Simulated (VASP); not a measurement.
# TeW2Se3 (an interface model) in VASP: single point with PBEsol+D3(BJ)

Aim: the single point of TeW2Se3 (an interface model) with PBEsol+D3(BJ).

All numbers are computed with VASP 6.6.1; they aren't measurements. Logs are shortened: lines on timing, memory, paths and dates and some standing lists are left out, and cuts for length are marked.

## 1. The cell of the first run

The cell holds layers of an interface, 6 atoms: a = 3.292 Å, b = 3.292 Å, c = 25.040 Å, α = 90.00°, β = 90.00°, γ = 120.00°.

## 2. Single point, PBEsol+D3(BJ)

INCAR reads:

```
PREC = Accurate
ENCUT = 400
EDIFF = 1E-6
ISMEAR = 0
SIGMA = 0.04
LREAL = False
LASPH = True
NELM = 120
ALGO = Normal
ISIF = 2
LWAVE = False
LCHARG = False
LDIPOL = True
IDIPOL = 3
DIPOL = 0.5 0.5 0.498
GGA = PS
IVDW = 12
NBANDS = 35
GGA_COMPAT = False
NELMDL = -8
```

KPOINTS reads:

```
Automatic mesh
0
Gamma
  12 12 1
```

POSCAR reads:

```
TeW2Se3
1.0
    3.2924392197      0.0000000000      0.0000000000
   -1.6462196099      2.8513360047      0.0000000000
    0.0000000000      0.0000000000     25.0400000000
Se W Te
3 2 1
Direct
    0.6666666667      0.3333333333      0.2947146516
    0.6666666667      0.3333333333      0.4272523722
    0.6666666667      0.3333333333      0.5665466324
    0.3333333333      0.6666666667      0.3610195636
    0.3333333333      0.6666666667      0.6322795380
    0.6666666667      0.3333333333      0.7082032167
```

Potentials or basis: VASP PAW PBE potentials, release 64 (Se, W_sv, Te).

Started as:

```console
> cat potpaw_PBE.64/Se/POTCAR potpaw_PBE.64/W_sv/POTCAR potpaw_PBE.64/Te/POTCAR > POTCAR
> mpirun -np 1 vasp_std > vasp.out
```

OUTCAR:

```text
PREC = Accurate
   ENCUT = 400
   EDIFF = 1E-6
   ISMEAR = 0
   LREAL = False
   LASPH = True
   NELM = 120
   ISIF = 2
   GGA = PS
   IVDW = 12
   NELMDL = -8
 IVDW          = 12

 ion  position               nearest neighbor table
   1  0.667  0.333  0.295-   4 2.52   4 2.52   4 2.52
   2  0.667  0.333  0.427-   4 2.52   4 2.52   4 2.52
   3  0.667  0.333  0.567-   5 2.51   5 2.51   5 2.51
   4  0.333  0.667  0.361-   2 2.52   2 2.52   2 2.52   1 2.52   1 2.52   1 2.52
   5  0.333  0.667  0.632-   3 2.51   3 2.51   3 2.51   6 2.69   6 2.69   6 2.69
   6  0.667  0.333  0.708-   5 2.69   5 2.69   5 2.69

  LATTYP: Found a hexagonal cell.
 ALAT       =     3.2924392197
 C/A-ratio  =     7.6053036454

  Lattice vectors:

 A1 = (   3.2924392197,   0.0000000000,   0.0000000000)
 A2 = (  -1.6462196099,   2.8513360047,   0.0000000000)
 A3 = (   0.0000000000,   0.0000000000,  25.0400000000)

Analysis of symmetry for initial positions (statically):
=====================================================================
 Subroutine PRICEL returns:
 Original cell was already a primitive cell.

 Routine SETGRP: Setting up the symmetry group for a
 hexagonal supercell.

 Subroutine GETGRP returns: Found  6 space group operations
 (whereof  6 operations were pure point group operations)
 out of a pool of 24 trial point group operations.

The static configuration has the point symmetry C_3v.

Analysis of symmetry for dynamics (positions and initial velocities):
=====================================================================
 Subroutine PRICEL returns:
 Original cell was already a primitive cell.

 Routine SETGRP: Setting up the symmetry group for a
 hexagonal supercell.

 Subroutine GETGRP returns: Found  6 space group operations
 (whereof  6 operations were pure point group operations)
 out of a pool of 24 trial point group operations.

The dynamic configuration has the point symmetry C_3v.

 Subroutine INISYM returns: Found  6 space group operations
 (whereof  6 operations are pure point group operations),
 and found     1 'primitive' translations

----------------------------------------------------------------------------------------

                                     Primitive cell

  volume of cell :     235.0718

  direct lattice vectors                    reciprocal lattice vectors
     3.292439220  0.000000000  0.000000000     0.303726184  0.175356394  0.000000000
    -1.646219610  2.851336005  0.000000000     0.000000000  0.350712788  0.000000000
     0.000000000  0.000000000 25.040000000     0.000000000  0.000000000  0.039936102

  length of vectors
     3.292439220  3.292439220 25.040000000     0.350712788  0.350712788  0.039936102

  position of ions in fractional coordinates (direct lattice)
     0.666666667  0.333333333  0.294714652
     0.666666667  0.333333333  0.427252372
     0.666666667  0.333333333  0.566546632
     0.333333333  0.666666667  0.361019564
     0.333333333  0.666666667  0.632279538
     0.666666667  0.333333333  0.708203217

  ion indices of the primitive-cell ions
   primitive index   ion index
                 1           1
                 2           2
                 3           3
                 4           4
                 5           5
                 6           6

----------------------------------------------------------------------------------------

 KPOINTS: Automatic mesh

Automatic generation of k-mesh.
 Grid dimensions read from file:
 generate k-points for:   12   12    1

 Generating k-lattice:

  Cartesian coordinates                     Fractional coordinates (reciprocal lattice)
     0.025310515  0.014613033  0.000000000     0.083333333  0.000000000  0.000000000
     0.000000000  0.029226066  0.000000000     0.000000000  0.083333333  0.000000000
     0.000000000  0.000000000  0.039936102     0.000000000  0.000000000  1.000000000

  Length of vectors
     0.029226066  0.029226066  0.039936102

  Shift w.r.t. Gamma in fractional coordinates (k-lattice)
     0.000000000  0.000000000  0.000000000

 Subroutine IBZKPT returns following result:
 ===========================================

 Found     19 irreducible k-points:

 Following reciprocal coordinates:
            Coordinates               Weight
  0.000000  0.000000  0.000000      1.000000
  0.083333 -0.000000  0.000000      6.000000
  0.166667  0.000000  0.000000      6.000000
  0.250000  0.000000  0.000000      6.000000
  0.333333  0.000000  0.000000      6.000000
  0.416667  0.000000  0.000000      6.000000
[... 11 lines left out ...]
  0.333333  0.250000  0.000000     12.000000
  0.333333  0.333333  0.000000      2.000000
   k-points           NKPTS =     19   k-points in BZ     NKDIM =     19   number of bands    NBANDS=     35
   number of dos      NEDOS =    301   number of ions     NIONS =      6
   total plane-waves  NPLWV =  96768
   dimension x,y,z NGX =    24 NGY =   24 NGZ =  168
   dimension x,y,z NGXF=    48 NGYF=   48 NGZF=  336
   ions per type =               3   2   1
   NGX,Y,Z   is equivalent  to a cutoff of  12.12, 12.12, 11.15 a.u.
   NGXF,Y,Z  is equivalent  to a cutoff of  24.24, 24.24, 22.31 a.u.
 SYSTEM =  unknown system
   PREC   = accura    normal or accurate (medium, high low for compatibility)
   ISTART =      0    job   : 0-new  1-cont  2-samecut
   ICHARG =      2    charge: 1-file 2-atom 10-const
   ISPIN  =      1    spin polarized calculation?
   LNONCOLLINEAR =      F non collinear calculations
   LSORBIT =      F    spin-orbit coupling
   LASPH  =      T    aspherical Exc in radial PAW
   ENCUT  =  400.0 eV  29.40 Ry    5.42 a.u.   5.37  5.37 40.83*2*pi/ulx,y,z
   NELM   =    120;   NELMIN=  2; NELMDL= -8     # of ELM steps
   EDIFF  = 0.1E-05   stopping-criterion for ELM
   LREAL  =      F    real-space projection
   EDIFFG = 0.1E-04   stopping-criterion for IOM
   NSW    =      0    number of steps for IOM
   IBRION =     -1    ionic relax: 0-MD 1-quasi-New 2-CG
   NFREE  =      0    steps in history (QN), initial steepest desc. (CG)
   ISIF   =      2    stress and relaxation
   ISYM   =      2    0-nonsym 1-usesym 2-fastsym
   POTIM  = 0.5000    time-step for ionic-motion
   TEBEG  =    0.0;   TEEND  =   0.0 temperature during run
   PSTRESS=    0.0 pullay stress
   NELECT =      52.0000    total number of electrons
   NUPDOWN=      -1.0000    fix difference up-down
   EMIN   =  10.00;   EMAX   =-10.00  energy-range for DOS
   EFERMI =   0.00;   METHOD = LEGACY
   ISMEAR =     0;   SIGMA  =   0.04  broadening in eV -4-tet -1-fermi 0-gaus
   EFERMI_NEDOS =   21; number of points for ismear=-14 and -15
   IALGO  =     38    algorithm
   IMIX   =      4    mixing-type and parameters
     AMIX     =   0.40;   BMIX     =  1.00
     AMIX_MAG =   1.60;   BMIX_MAG =  1.00
  volume/ion in A,a.u.               =      39.18       264.39
  Fermi-wavevector in a.u.,A,eV,Ry     =   0.990093  1.871004 13.337563  0.980283
  Thomas-Fermi vector in A             =   2.121738
   LORBIT       =      0    0 simple, 1 ext, 2 COOP (PROOUT), +10 PAW based schemes
   GGA     = PS    functional components
   LHFCALC =     F    Hartree Fock is set to
   AEXX    =    0.0000 exact exchange contribution
   IVDW    =    12    specifies the selected vdW correction
   LEPSILON=     F    determine dielectric tensor
   LRPA    =     F    only Hartree local field effects (RPA)
 non-spin polarized calculation
 Gauss-broadening in eV      SIGMA  =   0.04
  energy-cutoff  :      400.00
  volume of cell :      235.07
 maximum number of plane-waves:      4317
 NGX is ok and might be reduce to    24
   NGX = 11   NGY = 11   NGZ = 81

 dipolmoment           0.000000      0.000000      0.000005 electrons x Angstroem

 number of electron      51.9999995 magnetization

 dipolmoment           0.000000      0.000000     -0.034856 electrons x Angstroem

 Free energy of the ion-electron system (eV)
  ---------------------------------------------------
  ext. energy  EPLUGINS =         0.00000000
  ---------------------------------------------------
  free energy    TOTEN  =       -45.17940749 eV

  energy without entropy =      -45.17940749  energy(sigma->0) =      -45.17940749

 E-fermi :   1.7389     XC(G=0):  -6.2720

 val. band max:        1.3716542036   @ k =   0.0000   0.0000   0.0000
 cond. band min:       2.5948855513   @ k =   0.1667   0.1667   0.0000
 fundamental gap:      1.2232313477
 Fermi energy:         1.7388511398

 k-point     1 :       0.0000    0.0000    0.0000
  band No.  band energies     occupation
      1     -72.6544      2.00000
      2     -72.4740      2.00000
      3     -36.9078      2.00000
      4     -36.7994      2.00000
      5     -36.7782      2.00000
      6     -36.7782      2.00000
[... 27 lines left out ...]
     34       5.4672      0.00000
     35       5.4672      0.00000

 k-point     2 :       0.0833   -0.0000    0.0000
  band No.  band energies     occupation
      1     -72.6537      2.00000
      2     -72.4733      2.00000
      3     -36.9047      2.00000
      4     -36.7963      2.00000
      5     -36.7941      2.00000
      6     -36.7819      2.00000
[... 27 lines left out ...]
     34       5.3499      0.00000
     35       5.4119      0.00000

 k-point     3 :       0.1667    0.0000    0.0000
  band No.  band energies     occupation
      1     -72.6518      2.00000
      2     -72.4714      2.00000
      3     -36.8964      2.00000
      4     -36.8374      2.00000
      5     -36.7920      2.00000
      6     -36.7880      2.00000
[... 27 lines left out ...]
     34       5.3558      0.00000
     35       5.7766      0.00000
[... 533 lines left out ...]
 k-point    18 :       0.3333    0.2500    0.0000
  band No.  band energies     occupation
      1     -72.6431      2.00000
      2     -72.4628      2.00000
      3     -36.9715      2.00000
      4     -36.9007      2.00000
      5     -36.8577      2.00000
      6     -36.7816      2.00000
[... 27 lines left out ...]
     34       6.0348      0.00000
     35       6.4566      0.00000

 k-point    19 :       0.3333    0.3333    0.0000
  band No.  band energies     occupation
      1     -72.6427      2.00000
      2     -72.4624      2.00000
      3     -36.9537      2.00000
      4     -36.9283      2.00000
      5     -36.8562      2.00000
      6     -36.7630      2.00000
[... 27 lines left out ...]
     34       6.2700      0.00000
     35       6.6910      0.00000

------------------------ aborting loop because EDIFF is reached ----------------------------------------

 vacuum level on the upper side and lower side of the slab       (xc-potential included)        -0.405         0.193

 Edisp (eV)   -2.25633

 E8    (eV) :    -1.5570

  FORCE on cell =-STRESS in cart. coord.  units (eV):
  Direction    XX          YY          ZZ          XY          YZ          ZX
  --------------------------------------------------------------------------------------
  -------------------------------------------------------------------------------------
  Total      -0.02756    -0.02756     0.31556     0.00000    -0.00000     0.00000
  in kB      -0.18784    -0.18784     2.15079     0.00000    -0.00000     0.00000
  external pressure =        0.59 kB  Pullay stress =        0.00 kB

 VOLUME and BASIS-vectors are now :
 -----------------------------------------------------------------------------
  energy-cutoff  :      400.00
  volume of cell :      235.07
      direct lattice vectors                 reciprocal lattice vectors
     3.292439220  0.000000000  0.000000000     0.303726184  0.175356394  0.000000000
    -1.646219610  2.851336005  0.000000000     0.000000000  0.350712788  0.000000000
     0.000000000  0.000000000 25.040000000     0.000000000  0.000000000  0.039936102

 POSITION                                       TOTAL-FORCE (eV/Angst)
 -----------------------------------------------------------------------------------
      1.64622      0.95045      7.37965         0.000000     -0.000000     -0.062242
      1.64622      0.95045     10.69840         0.000000      0.000000      0.061134
      1.64622      0.95045     14.18633         0.000000     -0.000000     -0.059839
     -0.00000      1.90089      9.03993        -0.000000      0.000000     -0.000955
     -0.00000      1.90089     15.83228         0.000000      0.000000      0.017862
      1.64622      0.95045     17.73341         0.000000     -0.000000      0.044039
 -----------------------------------------------------------------------------------
    total drift:                                0.000000     -0.000000      0.001139

  FREE ENERGIE OF THE ION-ELECTRON SYSTEM (eV)
  ---------------------------------------------------
  free  energy   TOTEN  =       -47.4357398367 eV

  energy  without entropy=      -47.4357398367  energy(sigma->0) =      -47.43573984

 vacuum level on the upper side and lower side of the slab         5.805         6.446
```

Run time: 6.7 min. Hardware: 1 thread of Intel Xeon (Emerald Rapids), shared host; peak memory 0.36 GiB.

Results:

- Free energy: -47.4357 eV
- Largest force: 0.062 eV/Å
- Band gap on the k mesh: 1.22 eV (least direct gap 1.59 eV)
- Dispersion energy per atom: -0.376 eV

Forces in eV/Å, atoms in the order of the input:
```
Se   0.000  0.000 -0.062
Se   0.000  0.000  0.061
Se   0.000  0.000 -0.060
W    0.000  0.000 -0.001
W    0.000  0.000  0.018
Te   0.000  0.000  0.044
```

Caveat: the PAW data sets were made with another functional, which shifts forces and pressure a little; spin-orbit coupling is left out, which moves the levels of the heavy elements.
